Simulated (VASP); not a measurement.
# ScAl (Pm-3m) in VASP: relaxation of cell and atoms with r2SCAN

Aim: the relaxation of cell and atoms of ScAl with r2SCAN.

Everything below comes from runs of VASP 6.6.1. Logs are shortened: lines on timing, memory, paths and dates and some standing lists are left out, and cuts for length are marked.

## 1. The cell of the first run

Symmetry: Pm-3m, No. 221, cubic system. The conventional cell has a = 3.213 Å, b = 3.213 Å, c = 3.213 Å, α = 90.00°, β = 90.00°, γ = 90.00°. Within 3.7 Å of Sc (site symmetry m-3m) lie 8 Al at 2.78 Å and 6 Sc at 3.21 Å. Within 3.7 Å of Al (site symmetry m-3m) lie 8 Sc at 2.78 Å and 6 Al at 3.21 Å.

## 2. Relaxation of cell and atoms, r2SCAN, target pressure 15 GPa, at which the enthalpy is minimised

POSCAR

```
ScAl
1.0
    3.2128778278      0.0000000000      0.0000000000
    0.0000000000      3.2128778278      0.0000000000
    0.0000000000      0.0000000000      3.2128778278
Sc Al
1 1
Direct
    0.5000000000      0.5000000000      0.5000000000
    0.0000000000      0.0000000000      0.0000000000
```

INCAR.step1

```
ALGO = Normal
EDIFF = 1E-4
ENCUT = 600
GGA = PE
ISMEAR = 0
LASPH = True
LCHARG = False
LREAL = False
LWAVE = True
NELM = 100
PREC = Accurate
SIGMA = 0.1
```

INCAR.step2

```
ALGO = Normal
EDIFF = 1E-7
EDIFFG = -0.008
ENCUT = 600
IBRION = 2
ISIF = 3
ISMEAR = 0
ISTART = 1
LASPH = True
LCHARG = False
LMIXTAU = True
LREAL = False
LWAVE = False
METAGGA = R2SCAN
NELM = 100
NSW = 70
PREC = Accurate
PSTRESS = 150.0
SIGMA = 0.1
```

KPOINTS

```
k-points
0
Gamma
  14 14 14
```

Potentials or basis: VASP PAW PBE potentials, release 64 (Sc_sv, Al).

Started as:

```bash
cat potpaw_PBE.64/Sc_sv/POTCAR potpaw_PBE.64/Al/POTCAR > POTCAR
cp INCAR.step1 INCAR
mpirun -np 1 vasp_std > vasp.out
cp INCAR.step2 INCAR
mpirun -np 1 vasp_std > vasp.out
```

OUTCAR:

```text
EDIFF = 1E-7
   EDIFFG = -0.008
   ENCUT = 600
   IBRION = 2
   ISIF = 3
   ISMEAR = 0
   ISTART = 1
   LASPH = True
   LREAL = False
   METAGGA = R2SCAN
   NELM = 100
   NSW = 70
   PREC = Accurate
   PSTRESS = 150.0

 ion  position               nearest neighbor table
   1  0.500  0.500  0.500-   2 2.78   2 2.78   2 2.78   2 2.78   2 2.78   2 2.78   2 2.78   2 2.78

   2  0.000  0.000  0.000-   1 2.78   1 2.78   1 2.78   1 2.78   1 2.78   1 2.78   1 2.78   1 2.78

  LATTYP: Found a simple cubic cell.
 ALAT       =     3.2128778278

  Lattice vectors:

 A1 = (   3.2128778278,   0.0000000000,   0.0000000000)
 A2 = (   0.0000000000,   3.2128778278,   0.0000000000)
 A3 = (   0.0000000000,   0.0000000000,   3.2128778278)

Analysis of symmetry for initial positions (statically):
=====================================================================
 Subroutine PRICEL returns:
 Original cell was already a primitive cell.

 Routine SETGRP: Setting up the symmetry group for a
 simple cubic supercell.

 Subroutine GETGRP returns: Found 48 space group operations
 (whereof 48 operations were pure point group operations)
 out of a pool of 48 trial point group operations.

The static configuration has the point symmetry O_h .

Analysis of symmetry for dynamics (positions and initial velocities):
=====================================================================
 Subroutine PRICEL returns:
 Original cell was already a primitive cell.

 Routine SETGRP: Setting up the symmetry group for a
 simple cubic supercell.

 Subroutine GETGRP returns: Found 48 space group operations
 (whereof 48 operations were pure point group operations)
 out of a pool of 48 trial point group operations.

The dynamic configuration has the point symmetry O_h .

 Subroutine INISYM returns: Found 48 space group operations
 (whereof 48 operations are pure point group operations),
 and found     1 'primitive' translations

----------------------------------------------------------------------------------------

                                     Primitive cell

  volume of cell :      33.1652

  direct lattice vectors                    reciprocal lattice vectors
     3.212877828  0.000000000  0.000000000     0.311247440  0.000000000  0.000000000
     0.000000000  3.212877828  0.000000000     0.000000000  0.311247440  0.000000000
     0.000000000  0.000000000  3.212877828     0.000000000  0.000000000  0.311247440

  length of vectors
     3.212877828  3.212877828  3.212877828     0.311247440  0.311247440  0.311247440

  position of ions in fractional coordinates (direct lattice)
     0.500000000  0.500000000  0.500000000
     0.000000000  0.000000000  0.000000000

  ion indices of the primitive-cell ions
   primitive index   ion index
                 1           1
                 2           2

----------------------------------------------------------------------------------------

 KPOINTS: k-points

Automatic generation of k-mesh.
 Grid dimensions read from file:
 generate k-points for:   14   14   14

 Generating k-lattice:

  Cartesian coordinates                     Fractional coordinates (reciprocal lattice)
     0.022231960  0.000000000  0.000000000     0.071428571  0.000000000  0.000000000
     0.000000000  0.022231960  0.000000000     0.000000000  0.071428571  0.000000000
     0.000000000  0.000000000  0.022231960     0.000000000  0.000000000  0.071428571

  Length of vectors
     0.022231960  0.022231960  0.022231960

  Shift w.r.t. Gamma in fractional coordinates (k-lattice)
     0.000000000  0.000000000  0.000000000

 Subroutine IBZKPT returns following result:
 ===========================================

 Found    120 irreducible k-points:

 Following reciprocal coordinates:
            Coordinates               Weight
  0.000000  0.000000  0.000000      1.000000
  0.071429  0.000000  0.000000      6.000000
  0.142857  0.000000  0.000000      6.000000
  0.214286  0.000000  0.000000      6.000000
  0.285714  0.000000  0.000000      6.000000
  0.357143  0.000000  0.000000      6.000000
[... 16 lines left out ...]
  0.285714  0.214286  0.000000     24.000000
  0.357143  0.214286  0.000000     24.000000
 [... further k-points ...]
   k-points           NKPTS =    120   k-points in BZ     NKDIM =    120   number of bands    NBANDS=     11
   number of dos      NEDOS =    301   number of ions     NIONS =      2
   total plane-waves  NPLWV =  21952
   dimension x,y,z NGX =    28 NGY =   28 NGZ =   28
   dimension x,y,z NGXF=    56 NGYF=   56 NGZF=   56
   ions per type =               1   1
   NGX,Y,Z   is equivalent  to a cutoff of  14.49, 14.49, 14.49 a.u.
   NGXF,Y,Z  is equivalent  to a cutoff of  28.98, 28.98, 28.98 a.u.
 SYSTEM =  unknown system
   PREC   = accura    normal or accurate (medium, high low for compatibility)
   ISTART =      1    job   : 0-new  1-cont  2-samecut
   ICHARG =      0    charge: 1-file 2-atom 10-const
   ISPIN  =      1    spin polarized calculation?
   LNONCOLLINEAR =      F non collinear calculations
   LSORBIT =      F    spin-orbit coupling
   LASPH  =      T    aspherical Exc in radial PAW
   ENCUT  =  600.0 eV  44.10 Ry    6.64 a.u.   6.42  6.42  6.42*2*pi/ulx,y,z
   NELM   =    100;   NELMIN=  2; NELMDL=  0     # of ELM steps
   EDIFF  = 0.1E-06   stopping-criterion for ELM
   LREAL  =      F    real-space projection
   EDIFFG = -.8E-02   stopping-criterion for IOM
   NSW    =     70    number of steps for IOM
   IBRION =      2    ionic relax: 0-MD 1-quasi-New 2-CG
   NFREE  =      1    steps in history (QN), initial steepest desc. (CG)
   ISIF   =      3    stress and relaxation
   ISYM   =      2    0-nonsym 1-usesym 2-fastsym
   POTIM  = 0.5000    time-step for ionic-motion
   TEBEG  =    0.0;   TEEND  =   0.0 temperature during run
   PSTRESS=  150.0 pullay stress
   NELECT =      14.0000    total number of electrons
   NUPDOWN=      -1.0000    fix difference up-down
   EMIN   =  10.00;   EMAX   =-10.00  energy-range for DOS
   EFERMI =   0.00;   METHOD = LEGACY
   ISMEAR =     0;   SIGMA  =   0.10  broadening in eV -4-tet -1-fermi 0-gaus
   EFERMI_NEDOS =   21; number of points for ismear=-14 and -15
   IALGO  =     38    algorithm
   IMIX   =      4    mixing-type and parameters
     AMIX     =   0.40;   BMIX     =  1.00
     AMIX_MAG =   1.60;   BMIX_MAG =  1.00
  volume/ion in A,a.u.               =      16.58       111.90
  Fermi-wavevector in a.u.,A,eV,Ry     =   1.228070  2.320717 20.519724  1.508157
  Thomas-Fermi vector in A             =   2.363010
   LORBIT       =      0    0 simple, 1 ext, 2 COOP (PROOUT), +10 PAW based schemes
   METAGGA = R2SCAN    functional components
   LHFCALC =     F    Hartree Fock is set to
   AEXX    =    0.0000 exact exchange contribution
   IVDW    =     0    specifies the selected vdW correction
   LEPSILON=     F    determine dielectric tensor
   LRPA    =     F    only Hartree local field effects (RPA)
 conjugate gradient relaxation of ions
 non-spin polarized calculation
 Gauss-broadening in eV      SIGMA  =   0.10
  energy-cutoff  :      600.00
  volume of cell :       33.17
 maximum number of plane-waves:      1141
 NGX is ok and might be reduce to    28

--------------------------------------- Ionic step        1  -------------------------------------------

 number of electron      13.9999997 magnetization

 Free energy of the ion-electron system (eV)
  ---------------------------------------------------
  ext. energy  EPLUGINS =         0.00000000
  ---------------------------------------------------
  free energy    TOTEN  =       -18.83356092 eV

  energy without entropy =      -18.83049632  energy(sigma->0) =      -18.83202862

------------------------ aborting loop because EDIFF is reached ----------------------------------------

  FORCE on cell =-STRESS in cart. coord.  units (eV):
  Direction    XX          YY          ZZ          XY          YZ          ZX
  --------------------------------------------------------------------------------------
  -------------------------------------------------------------------------------------
  Total        3.2704994      3.2704994      3.2704994      0.0000000      0.0000000      0.0000000
  in kB      157.9945215    157.9945215    157.9945215      0.0000000      0.0000000      0.0000000
  external PRESSURE =       7.9945215 kB  Pullay stress =     150.0000000 kB

 VOLUME and BASIS-vectors are now :
 -----------------------------------------------------------------------------
  energy-cutoff  :      600.00
  volume of cell :       33.17
      direct lattice vectors                 reciprocal lattice vectors
     3.212877828  0.000000000  0.000000000     0.311247440  0.000000000  0.000000000
     0.000000000  3.212877828  0.000000000     0.000000000  0.311247440  0.000000000
     0.000000000  0.000000000  3.212877828     0.000000000  0.000000000  0.311247440
[... 46 lines left out ...]
  FREE ENERGIE OF THE ION-ELECTRON SYSTEM (eV)
  ---------------------------------------------------
  free  energy   TOTEN  =       -18.8708679846 eV

  energy  without entropy=      -18.8677148486  energy(sigma->0) =      -18.86929142

  enthalpy is  TOTEN    =       -15.7285236557 eV   P V=        3.1423443289

--------------------------------------- Ionic step        3  -------------------------------------------

 number of electron      13.9999997 magnetization

 Free energy of the ion-electron system (eV)
  ---------------------------------------------------
  ext. energy  EPLUGINS =         0.00000000
  ---------------------------------------------------
  free energy    TOTEN  =       -18.85250025 eV

  energy without entropy =      -18.84939148  energy(sigma->0) =      -18.85094587

 E-fermi :   7.2691     XC(G=0): -11.6311

 val. band max:        7.2429845687   @ k =   0.3571   0.0000   0.0000
 cond. band min:       7.2788425482   @ k =   0.4286   0.1429   0.0000
 fundamental gap:      0.0358579795
 Fermi energy:         7.2691304580

 k-point     1 :       0.0000    0.0000    0.0000
  band No.  band energies     occupation
      1     -43.9076      2.00000
      2     -21.5150      2.00000
      3     -21.5150      2.00000
      4     -21.5150      2.00000
      5      -2.2981      2.00000
      6       6.2932      2.00000
      7       6.2932      2.00000
      8      10.6671      0.00000
      9      10.6671      0.00000
     10      10.6671      0.00000
     11      11.8258      0.00000

 k-point     2 :       0.0714    0.0000    0.0000
  band No.  band energies     occupation
      1     -43.9061      2.00000
      2     -21.5308      2.00000
      3     -21.5136      2.00000
      4     -21.5136      2.00000
      5      -2.2105      2.00000
      6       6.2204      2.00000
      7       6.3410      2.00000
      8      10.3443      0.00000
      9      10.3443      0.00000
     10      10.6813      0.00000
     11      11.6068      0.00000
[... 295 lines left out ...]
 k-point    24 :       0.3571    0.2143    0.0000
  band No.  band energies     occupation
      1     -43.8734      2.00000
      2     -21.7508      2.00000
      3     -21.6069      2.00000
      4     -21.4808      2.00000
      5       0.3119      2.00000
      6       4.1316      2.00000
      7       6.4280      2.00000
      8       8.0511      0.00000
      9       8.7918      0.00000
     10      10.0079      0.00000
     11      11.6929      0.00000

 [... further k-points ...]

------------------------ aborting loop because EDIFF is reached ----------------------------------------

  FORCE on cell =-STRESS in cart. coord.  units (eV):
  Direction    XX          YY          ZZ          XY          YZ          ZX
  --------------------------------------------------------------------------------------
  -------------------------------------------------------------------------------------
  Total        3.1199282      3.1199282      3.1199282     -0.0000000      0.0000000     -0.0000000
  in kB      149.8304766    149.8304766    149.8304766     -0.0000000      0.0000000     -0.0000000
  external PRESSURE =      -0.1695234 kB  Pullay stress =     150.0000000 kB

 VOLUME and BASIS-vectors are now :
 -----------------------------------------------------------------------------
  energy-cutoff  :      600.00
  volume of cell :       33.36
      direct lattice vectors                 reciprocal lattice vectors
     3.219227529  0.000000000  0.000000000     0.310633526 -0.000000000 -0.000000000
     0.000000000  3.219227529  0.000000000    -0.000000000  0.310633526  0.000000000
     0.000000000  0.000000000  3.219227529    -0.000000000 -0.000000000  0.310633526

 POSITION                                       TOTAL-FORCE (eV/Angst)
 -----------------------------------------------------------------------------------
      1.60961      1.60961      1.60961         0.000000      0.000000      0.000000
      0.00000      0.00000      0.00000        -0.000000      0.000000      0.000000
 -----------------------------------------------------------------------------------
    total drift:                                0.000000      0.000000      0.000000

  FREE ENERGIE OF THE ION-ELECTRON SYSTEM (eV)
  ---------------------------------------------------
  free  energy   TOTEN  =       -18.8525002501 eV

  energy  without entropy=      -18.8493914822  energy(sigma->0) =      -18.85094587

  enthalpy is  TOTEN    =       -15.7290420710 eV   P V=        3.1234581791

 reached required accuracy - stopping structural energy minimisation
```

Run time: 4.6 min. Hardware: 1 thread of AMD EPYC 9R45 (Zen 5), shared host; peak memory 0.18 GiB.

What came out:

- Free energy: -18.8525 eV
- Relaxed volume: 16.68 Å³/atom
- Relaxed cell: a = 3.219 Å, b = 3.219 Å, c = 3.219 Å, α = 90.00°, β = 90.00°, γ = 90.00°
- Space group after relaxing (to 0.1 Å): Pm-3m (No. 221)
- Energy change on relaxing (the run minimises the enthalpy): -9.5 meV/atom
- Ionic steps: 3
- Pressure after relaxing: 15.0 GPa
- Band gap on the k mesh: zero (bands 7 and 8 overlap by 1.28 eV)

The path:
```
step  energy change (eV)  largest force (eV/Å)  pressure (GPa)  volume (Å³)
   1              0.0000                0.0000           15.80        33.17
   2             -0.0373                0.0000           14.18        33.56
   3             -0.0189                0.0000           14.98        33.36
```

Final structure:
```yaml
crystal:
  lattice:
    - [3.21923, 0.00000, 0.00000]
    - [0.00000, 3.21923, 0.00000]
    - [0.00000, 0.00000, 3.21923]
  atoms:
    - { symbol: Sc, position: [0.50000, 0.50000, 0.50000] }
    - { symbol: Al, position: [0.00000, 0.00000, 0.00000] }
```

Levels at points of the mesh, in eV from the Fermi level:
```csv
k point,band 5,band 6,band 7,band 8,band 9,band 10
"(0.00, 0.00, 0.00)",-9.57,-0.98,-0.98,3.40,3.40,3.40
"(0.50, 0.00, 0.00)",-6.19,-5.24,0.28,1.00,1.00,3.70
"(0.50, 0.50, 0.00)",-5.28,-2.12,-2.12,-0.94,1.86,1.86
"(0.50, 0.50, 0.50)",-3.13,-3.13,-3.13,0.43,3.42,3.42
```

Caveat: the cell is relaxed towards a set pressure, so the run minimises the enthalpy, not the energy; the PAW data sets were made with another functional, which shifts forces and pressure a little.

The gap in the log of VASP goes by the Fermi energy; the results here count the filled bands.